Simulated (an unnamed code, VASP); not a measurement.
## Two plane-wave programs on ZrS

The input POSCAR:

```
ZrS
1.0
    2.6124645028      2.6124645028      0.0000000000
   -2.6124645028      2.6124645028      0.0000000000
    0.0000000000      0.0000000000      5.2771782956
Zr S
2 2
Direct
    0.0000000000      0.0000000000      0.0000000000
    0.5000000000      0.5000000000      0.5000000000
    0.5000000000      0.5000000000      0.0000000000
    0.0000000000      0.0000000000      0.5000000000
```

The input INCAR.step1:

```
  PREC = Accurate
  ENCUT = 520
  ISMEAR = 0
  SIGMA = 0.1
  LREAL = F
  LASPH = T
  NELM = 80
  NBANDS = 26
  GGA = PE
  ALGO = Normal
  EDIFF = 1E-4
  LWAVE = T
  LCHARG = F
```

File INCAR.step2:

```
  PREC = Accurate
  ENCUT = 520
  EDIFF = 1E-7
  ISMEAR = 0
  SIGMA = 0.1
  LREAL = F
  LASPH = T
  NELM = 80
  ALGO = Normal
  ISIF = 2
  LWAVE = F
  LCHARG = F
  METAGGA = R2SCAN
  LMIXTAU = T
  NBANDS = 26
  ISTART = 1
```

Contents of KPOINTS:

```
regular mesh
0
Gamma
  14 14 10
```

Input for the unnamed code:

```yaml
crystal:
  lattice:
    - [2.6124645028, 2.6124645028, 0.0]
    - [-2.6124645028, 2.6124645028, 0.0]
    - [0.0, 0.0, 5.2771782956]
  atoms:
    - { symbol: Zr, position: [0.0, 0.0, 0.0] }
    - { symbol: Zr, position: [0.5, 0.5, 0.5] }
    - { symbol: S, position: [0.5, 0.5, 0.0] }
    - { symbol: S, position: [0.0, 0.0, 0.5] }
basis:
  ecutwfc: 500
kpoints:
  mp_grid: { grid: [14, 14, 10] }
hamiltonian:
  xc: r2scan
scf:
  occupations: { method: gaussian, width: 0.1 }
output:
  forces: true
  stress: true
  eigenvalues: true
```

Change from the starting cell: strain along c alone, the other axes held, atoms relaxed: +1.0 %.

Alike in both runs: task single point; functional r2SCAN; k mesh 14 × 14 × 10; occupations gaussian, width 0.1 eV; no spin polarisation.

```csv
,VASP,unnamed code
version,VASP 6.6.1,unnamed code
potentials or method,"VASP PAW PBE potentials, release 64 (Zr_sv, S)","scalar-relativistic, plane waves, PAW"
plane-wave cutoff (eV),520,500
valence electrons in the cell,36,36
```

|  | VASP | unnamed code | unnamed code less VASP |
| --- | --- | --- | --- |
| gap on the k mesh at the Fermi level (eV) | none | none | - |
| pressure (GPa) | -1.4 | -1.4 | +0.01 |
| traceless stress, the component that is largest in VASP (GPa) | -1.84 | -1.84 | +0.004 |

VASP's potentials were made for PBE, not for r2SCAN. A gap of «none» marks a metal or a gap that the smearing closes.

Cost of the runs:

|  | unnamed code | VASP |
| --- | --- | --- |
| wall time | 25 s | not given |
| run on | 1 thread | 1 core |
| processor | Intel Xeon 6975P-C (Granite Rapids) | Intel Xeon 6975P-C (Granite Rapids) |
| launch command | `dft run input.yaml --threads 1 --pin off --max-ram 2560MiB --backend cpu --events-out ev --progress --plain --runs-dir out` | `mpirun -np 1 vasp_std > vasp.out` |

Each time is that of a single run on a host shared with other jobs, which can slow it. A run may also have computed things that aren't shown. The unnamed code was a development build. These times show the scale of the cost.
